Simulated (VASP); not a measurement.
# TiC2 (Fddd) in VASP: single point with PBE

Aim: the single point of TiC2 with PBE.

Program: VASP 6.6.1. These are calculated values, not measurements. Logs are shortened: lines on timing, memory, paths and dates and some standing lists are left out, and cuts for length are marked.

### 1 The cell of the first run

It takes space group Fddd (No. 70, orthorhombic). Conventional cell: a = 4.092 Å, b = 6.079 Å, c = 8.515 Å, α = 90.00°, β = 90.00°, γ = 90.00°. Within 2.9 Å of Ti (site symmetry 222) lie 8 C at 2.18 to 2.29 Å and 4 Ti at 2.81 Å. Within 2.0 Å of C (site symmetry 2) lie 3 C at 1.51 to 1.93 Å.

### 2 Single point, PBE

File INCAR:

```
  ALGO = Normal
  EDIFF = 1E-6
  ENCUT = 520
  GGA = PE
  ISIF = 2
  ISMEAR = 0
  LASPH = True
  LCHARG = False
  LREAL = False
  LWAVE = False
  NBANDS = 29
  NELM = 80
  PREC = Accurate
  SIGMA = 0.1
```

File KPOINTS:

```
k-points
0
Gamma
  12 12 12
```

File POSCAR:

```
TiC2
1.0
    0.0000000000      3.0394167147      4.2573717652
    2.0459034163      0.0000000000      4.2573717652
    2.0459034163      3.0394167147      0.0000000000
Ti C
2 4
Direct
    0.0000000000      0.0000000000      0.0000000000
    0.2500000000      0.2500000000      0.2500000000
    0.5887725940      0.5887725940      0.4112274060
    0.4112274060      0.4112274060      0.5887725940
    0.6612274060      0.6612274060      0.8387725940
    0.8387725940      0.8387725940      0.6612274060
```

Potentials or basis: VASP PAW PBE potentials, release 64 (Ti_sv, C).

The run is started by

```sh
cat potpaw_PBE.64/Ti_sv/POTCAR potpaw_PBE.64/C/POTCAR > POTCAR
mpirun -np 1 vasp_std > vasp.out
```

OUTCAR:

```text
EDIFF = 1E-6
   ENCUT = 520
   GGA = PE
   ISIF = 2
   ISMEAR = 0
   LASPH = True
   LREAL = False
   NELM = 80
   PREC = Accurate

 ion  position               nearest neighbor table
   1  0.000  0.000  0.000-   3 2.18   3 2.18   4 2.18   4 2.18   6 2.29   6 2.29   5 2.29   5 2.29
                             2 2.81   2 2.81   2 2.81   2 2.81
   2  0.250  0.250  0.250-   6 2.18   6 2.18   5 2.18   5 2.18   3 2.29   4 2.29   4 2.29   3 2.29
                             1 2.81   1 2.81   1 2.81   1 2.81
   3  0.589  0.589  0.411-   4 1.51   5 1.93   5 1.93   1 2.18   1 2.18   2 2.29   2 2.29
   4  0.411  0.411  0.589-   3 1.51   6 1.93   6 1.93   1 2.18   1 2.18   2 2.29   2 2.29
   5  0.661  0.661  0.839-   6 1.51   3 1.93   3 1.93   2 2.18   2 2.18   1 2.29   1 2.29
   6  0.839  0.839  0.661-   5 1.51   4 1.93   4 1.93   2 2.18   2 2.18   1 2.29   1 2.29

  LATTYP: Found a face centered orthorhombic cell.
 ALAT       =     4.0918068326
 B/A-ratio  =     1.4856110462
 C/A-ratio  =     2.0809250971

  Lattice vectors:

 A1 = (   0.0000000000,   3.0394167147,   4.2573717652)
 A2 = (   2.0459034163,   0.0000000000,   4.2573717652)
 A3 = (   2.0459034163,   3.0394167147,   0.0000000000)

Analysis of symmetry for initial positions (statically):
=====================================================================
 Subroutine PRICEL returns:
 Original cell was already a primitive cell.

 Routine SETGRP: Setting up the symmetry group for a
 face centered orthorhombic supercell.

 Subroutine GETGRP returns: Found  8 space group operations
 (whereof  4 operations were pure point group operations)
 out of a pool of  8 trial point group operations.

The static configuration has the point symmetry D_2 .
 The point group associated with its full space group is D_2h.

Analysis of symmetry for dynamics (positions and initial velocities):
=====================================================================
 Subroutine PRICEL returns:
 Original cell was already a primitive cell.

 Routine SETGRP: Setting up the symmetry group for a
 face centered orthorhombic supercell.

 Subroutine GETGRP returns: Found  8 space group operations
 (whereof  4 operations were pure point group operations)
 out of a pool of  8 trial point group operations.

The dynamic configuration has the point symmetry D_2 .
 The point group associated with its full space group is D_2h.

 Subroutine INISYM returns: Found  8 space group operations
 (whereof  4 operations are pure point group operations),
 and found     1 'primitive' translations

----------------------------------------------------------------------------------------

                                     Primitive cell

  volume of cell :      52.9477

  direct lattice vectors                    reciprocal lattice vectors
     0.000000000  3.039416715  4.257371765    -0.244390813  0.164505248  0.117443349
     2.045903416  0.000000000  4.257371765     0.244390813 -0.164505248  0.117443349
     2.045903416  3.039416715  0.000000000     0.244390813  0.164505248 -0.117443349

  length of vectors
     5.230991141  4.723445261  3.663846988     0.317146317  0.317146317  0.317146317

  position of ions in fractional coordinates (direct lattice)
     0.000000000  0.000000000  0.000000000
     0.250000000  0.250000000  0.250000000
     0.588772594  0.588772594  0.411227406
     0.411227406  0.411227406  0.588772594
     0.661227406  0.661227406  0.838772594
     0.838772594  0.838772594  0.661227406

  ion indices of the primitive-cell ions
   primitive index   ion index
                 1           1
                 2           2
                 3           3
                 4           4
                 5           5
                 6           6

----------------------------------------------------------------------------------------

 KPOINTS: k-points

Automatic generation of k-mesh.
 Grid dimensions read from file:
 generate k-points for:   12   12   12

 Generating k-lattice:

  Cartesian coordinates                     Fractional coordinates (reciprocal lattice)
    -0.020365901  0.013708771  0.009786946     0.083333333  0.000000000  0.000000000
     0.020365901 -0.013708771  0.009786946    -0.000000000  0.083333333 -0.000000000
     0.020365901  0.013708771 -0.009786946     0.000000000  0.000000000  0.083333333

  Length of vectors
     0.026428860  0.026428860  0.026428860

  Shift w.r.t. Gamma in fractional coordinates (k-lattice)
     0.000000000  0.000000000  0.000000000

 Subroutine IBZKPT returns following result:
 ===========================================

 Found    280 irreducible k-points:

 Following reciprocal coordinates:
            Coordinates               Weight
  0.000000  0.000000  0.000000      1.000000
  0.083333 -0.000000 -0.000000      8.000000
  0.166667 -0.000000  0.000000      8.000000
  0.250000  0.000000  0.000000      8.000000
  0.333333 -0.000000 -0.000000      8.000000
  0.416667 -0.000000 -0.000000      8.000000
[... 16 lines left out ...]
  0.500000  0.166667 -0.000000      8.000000
 -0.416667  0.166667  0.000000      8.000000
 [... further k-points ...]
   k-points           NKPTS =    280   k-points in BZ     NKDIM =    280   number of bands    NBANDS=     29
   number of dos      NEDOS =    301   number of ions     NIONS =      6
   total plane-waves  NPLWV =  40320
   dimension x,y,z NGX =    40 NGY =   36 NGZ =   28
   dimension x,y,z NGXF=    80 NGYF=   72 NGZF=   56
   ions per type =               2   4
   NGX,Y,Z   is equivalent  to a cutoff of  12.71, 12.67, 12.70 a.u.
   NGXF,Y,Z  is equivalent  to a cutoff of  25.42, 25.34, 25.41 a.u.
 SYSTEM =  unknown system
   PREC   = accura    normal or accurate (medium, high low for compatibility)
   ISTART =      0    job   : 0-new  1-cont  2-samecut
   ICHARG =      2    charge: 1-file 2-atom 10-const
   ISPIN  =      1    spin polarized calculation?
   LNONCOLLINEAR =      F non collinear calculations
   LSORBIT =      F    spin-orbit coupling
   LASPH  =      T    aspherical Exc in radial PAW
   ENCUT  =  520.0 eV  38.22 Ry    6.18 a.u.   9.73  8.78  6.81*2*pi/ulx,y,z
   NELM   =     80;   NELMIN=  2; NELMDL= -5     # of ELM steps
   EDIFF  = 0.1E-05   stopping-criterion for ELM
   LREAL  =      F    real-space projection
   EDIFFG = 0.1E-04   stopping-criterion for IOM
   NSW    =      0    number of steps for IOM
   IBRION =     -1    ionic relax: 0-MD 1-quasi-New 2-CG
   NFREE  =      0    steps in history (QN), initial steepest desc. (CG)
   ISIF   =      2    stress and relaxation
   ISYM   =      2    0-nonsym 1-usesym 2-fastsym
   POTIM  = 0.5000    time-step for ionic-motion
   TEBEG  =    0.0;   TEEND  =   0.0 temperature during run
   PSTRESS=    0.0 pullay stress
   NELECT =      40.0000    total number of electrons
   NUPDOWN=      -1.0000    fix difference up-down
   EMIN   =  10.00;   EMAX   =-10.00  energy-range for DOS
   EFERMI =   0.00;   METHOD = LEGACY
   ISMEAR =     0;   SIGMA  =   0.10  broadening in eV -4-tet -1-fermi 0-gaus
   EFERMI_NEDOS =   21; number of points for ismear=-14 and -15
   IALGO  =     38    algorithm
   IMIX   =      4    mixing-type and parameters
     AMIX     =   0.40;   BMIX     =  1.00
     AMIX_MAG =   1.60;   BMIX_MAG =  1.00
  volume/ion in A,a.u.               =       8.82        59.55
  Fermi-wavevector in a.u.,A,eV,Ry     =   1.491005  2.817591 30.247067  2.223097
  Thomas-Fermi vector in A             =   2.603715
   LORBIT       =      0    0 simple, 1 ext, 2 COOP (PROOUT), +10 PAW based schemes
   GGA     = PE    functional components
   LHFCALC =     F    Hartree Fock is set to
   AEXX    =    0.0000 exact exchange contribution
   IVDW    =     0    specifies the selected vdW correction
   LEPSILON=     F    determine dielectric tensor
   LRPA    =     F    only Hartree local field effects (RPA)
 non-spin polarized calculation
 Gauss-broadening in eV      SIGMA  =   0.10
  energy-cutoff  :      520.00
  volume of cell :       52.95
 maximum number of plane-waves:      1446
   NGX = 19   NGY = 17   NGZ = 13

 number of electron      40.0000001 magnetization

 Free energy of the ion-electron system (eV)
  ---------------------------------------------------
  ext. energy  EPLUGINS =         0.00000000
  ---------------------------------------------------
  free energy    TOTEN  =       -49.97456858 eV

  energy without entropy =      -49.96209273  energy(sigma->0) =      -49.96833065

 E-fermi :  10.0046     XC(G=0): -12.7557

 val. band max:       10.0025973920   @ k =  -0.3333   0.0000   0.2500
 cond. band min:      10.0054287046   @ k =   0.4167   0.0000   0.1667
 fundamental gap:      0.0028313127
 Fermi energy:        10.0045629007

 k-point     1 :       0.0000    0.0000    0.0000
  band No.  band energies     occupation
      1     -46.9865      2.00000
      2     -46.8576      2.00000
      3     -23.5009      2.00000
      4     -23.3590      2.00000
      5     -23.2587      2.00000
      6     -23.2294      2.00000
[... 21 lines left out ...]
     28      13.5351      0.00000
     29      14.5648      0.00000

 k-point     2 :       0.0833   -0.0000   -0.0000
  band No.  band energies     occupation
      1     -46.9846      2.00000
      2     -46.8591      2.00000
      3     -23.4967      2.00000
      4     -23.3617      2.00000
      5     -23.2638      2.00000
      6     -23.2314      2.00000
[... 21 lines left out ...]
     28      13.7386      0.00000
     29      14.8258      0.00000

 k-point     3 :       0.1667   -0.0000    0.0000
  band No.  band energies     occupation
      1     -46.9792      2.00000
      2     -46.8634      2.00000
      3     -23.4867      2.00000
      4     -23.3696      2.00000
      5     -23.2787      2.00000
      6     -23.2348      2.00000
[... 638 lines left out ...]
      5     -23.3450      2.00000
      6     -23.1664      2.00000
[... 21 lines left out ...]
     28      14.1974      0.00000
     29      14.6056      0.00000

 k-point    24 :      -0.4167    0.1667    0.0000
  band No.  band energies     occupation
      1     -46.9454      2.00000
      2     -46.8930      2.00000
      3     -23.4847      2.00000
      4     -23.3844      2.00000
      5     -23.3393      2.00000
      6     -23.1897      2.00000
[... 21 lines left out ...]
     28      14.1226      0.00000
     29      15.0446      0.00000

 [... further k-points ...]

------------------------ aborting loop because EDIFF is reached ----------------------------------------

  FORCE on cell =-STRESS in cart. coord.  units (eV):
  Direction    XX          YY          ZZ          XY          YZ          ZX
  --------------------------------------------------------------------------------------
  -------------------------------------------------------------------------------------
  Total        0.1856302      0.0128375      0.1423521      0.0000000      0.0000000      0.0000000
  in kB        5.6171007      0.3884582      4.3075224      0.0000000      0.0000000      0.0000000
  external PRESSURE =       3.4376938 kB  Pullay stress =       0.0000000 kB

 VOLUME and BASIS-vectors are now :
 -----------------------------------------------------------------------------
  energy-cutoff  :      520.00
  volume of cell :       52.95
      direct lattice vectors                 reciprocal lattice vectors
     0.000000000  3.039416715  4.257371765    -0.244390813  0.164505248  0.117443349
     2.045903416  0.000000000  4.257371765     0.244390813 -0.164505248  0.117443349
     2.045903416  3.039416715  0.000000000     0.244390813  0.164505248 -0.117443349

 POSITION                                       TOTAL-FORCE (eV/Angst)
 -----------------------------------------------------------------------------------
      0.00000      0.00000      0.00000        -0.000000      0.000000     -0.000000
      1.02295      1.51971      2.12869         0.000000     -0.000000     -0.000000
      2.04590      3.03942      5.01325         0.000000      0.000000      0.041595
      2.04590      3.03942      3.50150         0.000000      0.000000     -0.041595
      3.06886      4.55913      5.63018        -0.000000     -0.000000     -0.041595
      3.06886      4.55913      7.14193        -0.000000     -0.000000      0.041595
 -----------------------------------------------------------------------------------
    total drift:                               -0.000000     -0.000000      0.000000

  FREE ENERGIE OF THE ION-ELECTRON SYSTEM (eV)
  ---------------------------------------------------
  free  energy   TOTEN  =       -49.9745685779 eV

  energy  without entropy=      -49.9620927281  energy(sigma->0) =      -49.96833065
```

Wall time 8.3 min (1 thread of Intel Xeon Platinum 8259CL at 2.50GHz (Skylake/Cascade Lake), shared host); peak memory 0.45 GiB.

What came out:

```yaml
Free_energy: -49.9746 eV
Pressure: 0.3 GPa
Largest_force: 0.042 eV/Å
Band_gap_on_the_k_mesh: zero (bands 20 and 21 overlap by 1.88 eV)
```

Forces in eV/Å, atoms in the order of the input:
```
Ti   0.000  0.000  0.000
Ti   0.000  0.000  0.000
C    0.000  0.000  0.042
C    0.000  0.000 -0.042
C    0.000  0.000 -0.042
C    0.000  0.000  0.042
```

Stress tensor (GPa, compression positive):
```
0.56 0.00 0.00
0.00 0.04 0.00
0.00 0.00 0.43
```

Levels at points of the mesh, in eV from the Fermi level:
| k point | band 17 | band 18 | band 19 | band 20 | band 21 | band 22 | band 23 | band 24 |
| --- | --- | --- | --- | --- | --- | --- | --- | --- |
| (0.00, 0.00, 0.00) | -4.13 | -4.09 | -2.26 | -0.44 | -0.43 | 1.58 | 1.67 | 2.76 |
| (0.50, 0.00, 0.00) | -3.02 | -2.39 | -1.59 | -0.33 | 0.63 | 0.66 | 1.77 | 2.29 |
| (0.50, 0.50, 0.00) | -3.77 | -3.77 | -1.69 | -1.69 | -0.44 | -0.44 | 2.77 | 2.77 |
| (0.50, 0.00, 0.50) | -3.32 | -3.32 | 0.24 | 0.24 | 1.68 | 1.68 | 3.21 | 3.21 |
| (0.00, 0.50, 0.50) | -3.34 | -3.34 | 0.68 | 0.68 | 1.41 | 1.41 | 2.68 | 2.68 |
